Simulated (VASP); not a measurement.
# Hf2N (P1) in VASP: further runs, part 2 of 3

VASP 6.6.1.

**3. Single point, r2SCAN**

Contents of POSCAR:

```
Hf2N
1.0
    5.3693977654      0.0676091837     -0.0100803791
    0.0676091837      5.3410076941     -0.0219378807
   -0.0061511044     -0.0133866191      3.2797232594
Hf N
4 2
Direct
    0.3051421287      0.3155232424      0.0022894410
    0.7149827838      0.7047324257     -0.0067798012
    0.7914297399      0.2086445349      0.4845145773
    0.2056250317      0.8024808480      0.5019572923
    0.0025836130      0.0049123148     -0.0173675411
    0.5018637063      0.5025965176      0.5211968231
```

Contents of INCAR.step1:

```
SYSTEM = Hf2N
ALGO     = Normal         ! electronic algorithm
EDIFF    = 1E-4           ! SCF threshold, eV
ENCUT    = 520            ! plane-wave cutoff, eV
GGA      = PE             ! functional
ISMEAR   = 0              ! smearing method
LASPH    = .TRUE.         ! aspherical terms in the spheres
LCHARG   = .FALSE.        ! write CHGCAR
LREAL    = .FALSE.        ! projectors in reciprocal space
LWAVE    = .TRUE.         ! write WAVECAR
NBANDS   = 34             ! bands
NELM     = 80             ! most SCF steps
PREC     = Accurate       ! precision mode
SIGMA    = 0.1            ! smearing width, eV
```

Contents of INCAR.step2:

```
SYSTEM = Hf2N
ALGO     = Normal         ! electronic algorithm
EDIFF    = 1E-6           ! SCF threshold, eV
ENCUT    = 520            ! plane-wave cutoff, eV
ISIF     = 2              ! what is computed and relaxed
ISMEAR   = 0              ! smearing method
ISTART   = 1            
LASPH    = .TRUE.         ! aspherical terms in the spheres
LCHARG   = .FALSE.        ! write CHGCAR
LMIXTAU  = .TRUE.       
LREAL    = .FALSE.        ! projectors in reciprocal space
LWAVE    = .FALSE.        ! write WAVECAR
METAGGA  = R2SCAN         ! meta-GGA
NBANDS   = 34             ! bands
NELM     = 80             ! most SCF steps
PREC     = Accurate       ! precision mode
SIGMA    = 0.1            ! smearing width, eV
```

Contents of KPOINTS:

```
k-points
0
G
  1 1 2
  0 0 0
```

Potentials or basis: VASP PAW PBE potentials, release 64 (Hf_pv, N).

On the command line:

```
$ cat potpaw_PBE.64/Hf_pv/POTCAR potpaw_PBE.64/N/POTCAR > POTCAR
$ cp INCAR.step1 INCAR
$ mpirun -np 1 vasp_std > vasp.out
$ cp INCAR.step2 INCAR
$ mpirun -np 1 vasp_std > vasp.out
```

OUTCAR:

```text
SYSTEM = Hf2N
   EDIFF = 1E-6
   ENCUT = 520
   ISIF = 2
   ISMEAR = 0
   ISTART = 1
   LASPH = .TRUE.
   LREAL = .FALSE.
   METAGGA = R2SCAN
   NELM = 80
   PREC = Accurate

 ion  position               nearest neighbor table
   1  0.305  0.316  0.002-   6 2.17   6 2.24   5 2.35   2 3.07   3 3.09   4 3.10   4 3.12   3 3.16
                             4 3.24   3 3.25   4 3.26   3 3.29   2 3.75
   2  0.715  0.705  0.993-   6 2.21   5 2.25   6 2.36   1 3.07   3 3.13   3 3.14   4 3.15   3 3.16
                             4 3.17   4 3.20   3 3.21   4 3.24   1 3.75
   3  0.791  0.209  0.485-   6 2.18   5 2.26   5 2.26   4 3.07   1 3.09   2 3.13   2 3.14   1 3.16
                             2 3.16   2 3.21   1 3.25   1 3.29   4 3.87
   4  0.206  0.802  0.502-   5 2.18   6 2.23   5 2.28   3 3.07   1 3.10   1 3.12   2 3.15   2 3.17
                             2 3.20   1 3.24   2 3.24   1 3.26   3 3.87
   5  0.003  0.005  0.983-   4 2.18   2 2.25   3 2.26   3 2.26   4 2.28   1 2.35
   6  0.502  0.503  0.521-   1 2.17   3 2.18   2 2.21   4 2.23   1 2.24   2 2.36

  LATTYP: Found a triclinic cell.
 ALAT       =     5.3414806431
 B/A-ratio  =     1.0053079328
 C/A-ratio  =     0.6140163311
 COS(alpha) =     0.0038039186
 COS(beta)  =     0.0082120039
 COS(gamma) =     0.0252535122

  Lattice vectors:

 A1 = (   0.0676091837,   5.3410076941,  -0.0219378807)
 A2 = (   5.3693977654,   0.0676091837,  -0.0100803791)
 A3 = (   0.0061511044,   0.0133866191,  -3.2797232594)

Analysis of symmetry for initial positions (statically):
=====================================================================
 Subroutine PRICEL returns:
 Original cell was already a primitive cell.

 Routine SETGRP: Setting up the symmetry group for a
 triclinic supercell.

 Subroutine GETGRP returns: Found  1 space group operations
 (whereof  1 operations were pure point group operations)
 out of a pool of  2 trial point group operations.

The static configuration has the point symmetry C_1 .

Analysis of symmetry for dynamics (positions and initial velocities):
=====================================================================
 Subroutine PRICEL returns:
[... 125 lines left out ...]
 non-spin polarized calculation
 Gauss-broadening in eV      SIGMA  =   0.10
  energy-cutoff  :      520.00
  volume of cell :       94.04
 maximum number of plane-waves:      2542
 NGX is ok and might be reduce to    40
   NGX = 19   NGY = 19   NGZ = 13

 number of electron      50.0000002 magnetization

 Free energy of the ion-electron system (eV)
  ---------------------------------------------------
  ext. energy  EPLUGINS =         0.00000000
  ---------------------------------------------------
  free energy    TOTEN  =      -207.15454857 eV

  energy without entropy =     -207.11485481  energy(sigma->0) =     -207.13470169

 E-fermi :   6.7266     XC(G=0): -12.7047

 val. band max:        6.6643916736   @ k =   0.0000   0.0000   0.0000
 cond. band min:       6.7916941184   @ k =   0.0000   0.0000   0.0000
 fundamental gap:      0.1273024448
 Fermi energy:         6.7265886943

 k-point     1 :       0.0000    0.0000    0.0000
  band No.  band energies     occupation
      1     -26.8266      2.00000
      2     -26.3795      2.00000
      3     -26.2574      2.00000
      4     -26.2197      2.00000
      5     -26.1827      2.00000
      6     -25.9825      2.00000
[... 26 lines left out ...]
     33       9.1115      0.00000
     34       9.2653      0.00000

 k-point     2 :       0.0000    0.0000    0.5000
  band No.  band energies     occupation
      1     -26.6150      2.00000
      2     -26.4318      2.00000
      3     -26.3382      2.00000
      4     -26.2746      2.00000
      5     -26.2262      2.00000
      6     -26.1972      2.00000
[... 26 lines left out ...]
     33      10.2242      0.00000
     34      10.6029      0.00000

------------------------ aborting loop because EDIFF is reached ----------------------------------------

  FORCE on cell =-STRESS in cart. coord.  units (eV):
  Direction    XX          YY          ZZ          XY          YZ          ZX
  --------------------------------------------------------------------------------------
  -------------------------------------------------------------------------------------
  Total        2.8014883      0.6172016     -5.9265078     -1.4047183      0.7230131      0.0318799
  in kB       47.7299932     10.5154921   -100.9721058    -23.9327060     12.3182425      0.5431498
  external PRESSURE =     -14.2422069 kB  Pullay stress =       0.0000000 kB

 VOLUME and BASIS-vectors are now :
 -----------------------------------------------------------------------------
  energy-cutoff  :      520.00
  volume of cell :       94.04
      direct lattice vectors                 reciprocal lattice vectors
     5.369397765  0.067609184 -0.010080379     0.186270936 -0.002356517  0.000339732
     0.067609184  5.341007694 -0.021937881    -0.002356517  0.187263537  0.000759921
    -0.006151104 -0.013386619  3.279723259     0.000556750  0.001245352  0.304909901

 POSITION                                       TOTAL-FORCE (eV/Angst)
 -----------------------------------------------------------------------------------
      1.65975      1.70581     -0.00249         0.003295      0.209160      0.371993
      3.88056      3.79902      3.23482        -0.892104     -0.610265      0.259120
      4.26063      1.16139      1.57652         1.041714     -1.505048      0.428559
      1.15525      4.29324      1.62660        -1.009730      1.573325     -0.013985
      0.00816      0.01326      3.22263         1.690925      0.481230      0.175280
      2.72548      2.71133      1.69330        -0.834099     -0.148403     -1.220967
 -----------------------------------------------------------------------------------
    total drift:                                0.001672      0.001045     -0.000445

  FREE ENERGIE OF THE ION-ELECTRON SYSTEM (eV)
  ---------------------------------------------------
  free  energy   TOTEN  =      -207.1545485680 eV

  energy  without entropy=     -207.1148548112  energy(sigma->0) =     -207.13470169
```

Run time: 35 s. Hardware: 1 thread of AMD EPYC 9R45 (Zen 5), shared host; peak memory 0.17 GiB.

Results:

```yaml
Free_energy: -207.1545 eV
Pressure: -1.4 GPa
Largest_force: 1.880 eV/Å
Band_gap_on_the_k_mesh: zero (band 25 reaches 6.79 eV, above the bottom of band 26 at 4.58 eV)
```

Forces on the atoms (eV/Å):
```
Hf   0.003  0.209  0.372
Hf  -0.892 -0.610  0.259
Hf   1.042 -1.505  0.429
Hf  -1.010  1.573 -0.014
N    1.691  0.481  0.175
N   -0.834 -0.148 -1.221
```

Stress tensor (GPa, compression positive):
```
  4.77  -2.39   0.05
 -2.39   1.05   1.23
  0.05   1.23 -10.10
```

Caveat: the k points lie up to 1.18 Å⁻¹ apart; the PAW data sets were made with another functional, which shifts forces and pressure a little; spin-orbit coupling is left out, which moves the levels of the heavy elements.

**4. Single point, r2SCAN**

POSCAR is that of step 3.

Contents of INCAR.step1:

```
  PREC = Accurate
  ENCUT = 520
  ISMEAR = 0
  SIGMA = 0.1
  LREAL = F
  LASPH = T
  NELM = 60
  NBANDS = 34
  GGA = PE
  ALGO = Normal
  EDIFF = 1E-4
  LWAVE = T
  LCHARG = F
```

Contents of INCAR.step2:

```
  PREC = Accurate
  ENCUT = 520
  EDIFF = 1E-7
  ISMEAR = 0
  SIGMA = 0.1
  LREAL = F
  LASPH = T
  NELM = 60
  ALGO = Normal
  ISIF = 2
  LWAVE = F
  LCHARG = T
  METAGGA = R2SCAN
  LMIXTAU = T
  LELF = T
  LVHAR = T
  NBANDS = 34
  ISTART = 1
```

Contents of KPOINTS:

```
Automatic mesh
0
Gamma
  2 2 4
```

Potentials or basis: VASP PAW PBE potentials, release 64 (Hf_pv, N).

On the command line:

```
$ cat potpaw_PBE.64/Hf_pv/POTCAR potpaw_PBE.64/N/POTCAR > POTCAR
$ cp INCAR.step1 INCAR
$ mpirun -np 1 vasp_std > vasp.out
$ cp INCAR.step2 INCAR
$ mpirun -np 1 vasp_std > vasp.out
```

OUTCAR:

```text
PREC = Accurate
   ENCUT = 520
   EDIFF = 1E-7
   ISMEAR = 0
   LREAL = F
   LASPH = T
   NELM = 60
   ISIF = 2
   METAGGA = R2SCAN
   ISTART = 1

 ion  position               nearest neighbor table
   1  0.305  0.316  0.002-   6 2.17   6 2.24   5 2.35   2 3.07   3 3.09   4 3.10   4 3.12   3 3.16
                             4 3.24   3 3.25   4 3.26   3 3.29   2 3.75
   2  0.715  0.705  0.993-   6 2.21   5 2.25   6 2.36   1 3.07   3 3.13   3 3.14   4 3.15   3 3.16
                             4 3.17   4 3.20   3 3.21   4 3.24   1 3.75
   3  0.791  0.209  0.485-   6 2.18   5 2.26   5 2.26   4 3.07   1 3.09   2 3.13   2 3.14   1 3.16
[... 647 lines left out ...]
  Total       -3.3975703     -1.8888815     -2.5950736     -1.7712778      0.5883573      0.2004473
  in kB      -57.8856632    -32.1815736    -44.2132291    -30.1779159     10.0240603      3.4150946
  external PRESSURE =     -44.7601553 kB  Pullay stress =       0.0000000 kB

 VOLUME and BASIS-vectors are now :
 -----------------------------------------------------------------------------
  energy-cutoff  :      520.00
  volume of cell :       94.04
      direct lattice vectors                 reciprocal lattice vectors
     5.369397765  0.067609184 -0.010080379     0.186270936 -0.002356517  0.000339732
     0.067609184  5.341007694 -0.021937881    -0.002356517  0.187263537  0.000759921
    -0.006151104 -0.013386619  3.279723259     0.000556750  0.001245352  0.304909901

 POSITION                                       TOTAL-FORCE (eV/Angst)
 -----------------------------------------------------------------------------------
      1.65975      1.70581     -0.00249        -1.022872     -0.950134      0.145975
      3.88056      3.79902      3.23482         0.212875      0.512651      0.287579
      4.26063      1.16139      1.57652         0.568142     -0.506985      0.378000
      1.15525      4.29324      1.62660         0.086989      0.209869     -0.219412
      0.00816      0.01326      3.22263         0.293065      0.436490      0.545877
      2.72548      2.71133      1.69330        -0.138200      0.298110     -1.138020
 -----------------------------------------------------------------------------------
    total drift:                                0.001783      0.000953     -0.000202

  FREE ENERGIE OF THE ION-ELECTRON SYSTEM (eV)
  ---------------------------------------------------
  free  energy   TOTEN  =      -207.2349055018 eV

  energy  without entropy=     -207.2162090104  energy(sigma->0) =     -207.22555726
```

OUTCAR.step1:

```text
PREC = Accurate
   ENCUT = 520
   ISMEAR = 0
   LREAL = F
[... 675 lines left out ...]
      4.26063      1.16139      1.57652         0.568937     -0.466859      0.342647
      1.15525      4.29324      1.62660         0.142966      0.209009     -0.244939
      0.00816      0.01326      3.22263         0.269856      0.429767      0.546758
      2.72548      2.71133      1.69330        -0.098180      0.339659     -1.144340
 -----------------------------------------------------------------------------------
    total drift:                               -0.003236     -0.001142      0.000102

  FREE ENERGIE OF THE ION-ELECTRON SYSTEM (eV)
  ---------------------------------------------------
  free  energy   TOTEN  =       -63.7832234592 eV

  energy  without entropy=      -63.7605451323  energy(sigma->0) =      -63.77188430
```

OSZICAR.step1:

```text
N       E                     dE             d eps       ncg     rms          rms(c)
DAV:   1     0.223168315691E+03    0.22317E+03   -0.27585E+04   816   0.144E+03
DAV:   2    -0.570516151622E+02   -0.28022E+03   -0.26929E+03  1032   0.356E+02
DAV:   3    -0.707202688323E+02   -0.13669E+02   -0.13351E+02  1056   0.585E+01
DAV:   4    -0.709396143759E+02   -0.21935E+00   -0.21741E+00  1016   0.799E+00
DAV:   5    -0.709444119700E+02   -0.47976E-02   -0.47895E-02  1042   0.959E-01    0.990E+01
DAV:   6    -0.641568838939E+02    0.67875E+01   -0.36994E+01   966   0.245E+01    0.688E+01
DAV:   7    -0.639446234213E+02    0.21226E+00   -0.53384E+00   974   0.107E+01    0.221E+01
DAV:   8    -0.637988682727E+02    0.14576E+00   -0.66985E-01  1012   0.387E+00    0.322E+00
DAV:   9    -0.637888126098E+02    0.10056E-01   -0.18120E-01   980   0.191E+00    0.320E+00
DAV:  10    -0.637832632315E+02    0.55494E-02   -0.24728E-02  1022   0.873E-01    0.254E-01
DAV:  11    -0.637832919864E+02   -0.28755E-04   -0.45800E-03   988   0.336E-01    0.305E-01
DAV:  12    -0.637832234592E+02    0.68527E-04   -0.31046E-04   844   0.925E-02
   1 F= -.63783223E+02 E0= -.63771884E+02  d E =-.226783E-01
```

Run time: 97 s. Hardware: 1 thread of AMD EPYC 9R45 (Zen 5), shared host; peak memory 0.18 GiB.

Results:

```yaml
Free_energy: -207.2349 eV
Pressure: -4.5 GPa
Largest_force: 1.404 eV/Å
Band_gap_on_the_k_mesh: zero (band 25 reaches 7.04 eV, above the bottom of band 26 at 4.56 eV)
```

Forces in eV/Å, atoms in the order of the input:
```
Hf  -1.023 -0.950  0.146
Hf   0.213  0.513  0.288
Hf   0.568 -0.507  0.378
Hf   0.087  0.210 -0.219
N    0.293  0.436  0.546
N   -0.138  0.298 -1.138
```

Stress tensor (GPa, compression positive):
```
-5.79 -3.02  0.34
-3.02 -3.22  1.00
 0.34  1.00 -4.42
```

Caveat: the k points lie up to 0.59 Å⁻¹ apart; the PAW data sets were made with another functional, which shifts forces and pressure a little; spin-orbit coupling is left out, which moves the levels of the heavy elements.

(Part 2 of 3 ends here.)
